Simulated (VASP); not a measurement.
C:

```xyz
2
Lattice="2.0629 0.0000 0.0000 -1.0315 1.7866 0.0000 0.0000 0.0000 3.6454" Properties=species:S:1:pos:R:3 pbc="T T T"
C     0.0000    1.1910    0.9113
C     1.0315    0.5955    2.7340
```

| Property | Result |
| --- | --- |
| Program | VASP 6.6.1 |
| Task | relaxation of cell and atoms |
| Functional | PBEsol |
| Potentials or basis | VASP PAW PBE potentials, release 64 (C) |
| Cutoff | 600 eV |
| k mesh | 30 × 30 × 16 |
| Occupations | gaussian, width 0.1 eV |
| Spin | no spin polarisation |

At the start: pressure -2.3 GPa; volume 6.72 Å³/atom.

**Question.** Where does the relaxation end?

**Answer.** Over 29 steps the energy falls by 392.9 meV/atom and the volume is 6.78 Å³/atom (+0.9 %); space group P6_3/mmc (No. 194, to 0.1 Å) before and after.

The path:
| step | energy change (eV) | largest force (eV/Å) | pressure (GPa) | volume (Å³) |
| --- | --- | --- | --- | --- |
| 1 | 0.0000 | 0.0000 | -2.25 | 13.44 |
| 2 | -0.0183 | 0.0000 | 0.14 | 13.25 |
| 3 | -0.0508 | 0.0000 | 4.91 | 12.91 |
| 4 | -0.0878 | 0.0000 | 16.34 | 12.20 |
| 5 | 0.0413 | 0.0000 | 51.08 | 10.72 |
| 6 | -0.0596 | 0.0000 | 32.37 | 11.44 |
| 7 | -0.0852 | 0.0000 | 21.90 | 11.91 |
| 8 | -0.0880 | 0.0000 | 22.07 | 11.90 |
| 9 | -0.0964 | 0.0000 | 22.55 | 11.87 |
| 10 | -0.1123 | 0.0000 | 24.16 | 11.81 |
| 11 | -0.1337 | 0.0000 | 27.36 | 11.67 |
| 12 | -0.2411 | 0.0000 | 30.93 | 11.33 |
| 13 | -0.0526 | 0.0000 | 99.30 | 10.49 |
| 14 | -0.3445 | 0.0000 | 39.14 | 11.10 |
| 15 | -0.3287 | 0.0000 | 63.55 | 10.81 |
| 16 | -0.3583 | 0.0000 | 54.20 | 10.92 |
| 17 | -0.3811 | 0.0000 | 58.14 | 10.95 |
| 18 | -0.3811 | 0.0000 | 62.19 | 10.98 |
| 19 | -0.3836 | 0.0000 | 60.68 | 10.97 |
| 20 | -0.4244 | 0.0000 | 56.65 | 11.08 |
| 21 | -0.5318 | 0.0000 | 45.55 | 11.44 |
| 22 | -0.6847 | 0.0000 | 26.65 | 12.17 |
| 23 | -0.7849 | 0.0000 | -1.96 | 13.72 |
| 24 | -0.7858 | 0.0000 | -0.01 | 13.58 |
| 25 | -0.7857 | 0.0000 | 0.83 | 13.53 |
| 26 | -0.7857 | 0.0000 | 0.75 | 13.53 |
| 27 | -0.7857 | 0.0000 | 0.65 | 13.53 |
| 28 | -0.7858 | 0.0000 | 0.43 | 13.54 |
| 29 | -0.7858 | 0.0000 | 0.02 | 13.56 |

Final structure:
```
CELL_PARAMETERS angstrom
1.70292 0.00000 0.00000
-0.85146 1.47477 0.00000
0.00000 0.00000 5.39988
ATOMIC_POSITIONS crystal
C 0.33333 0.66667 0.25000
C 0.66667 0.33333 0.75000
```

Caveat: a cell axis changed by over 15 % at a fixed basis, so the end point is rough; the PAW data sets were made with another functional, which shifts forces and pressure a little.

Time and hardware: the PBEsol cell relaxation behind this (2 atoms in its input) took 9.4 min of wall time on one MPI rank of Intel Xeon 8259CL. The command was `mpirun -np 1 vasp_std > vasp.out`. The host was shared, so the time is rough.
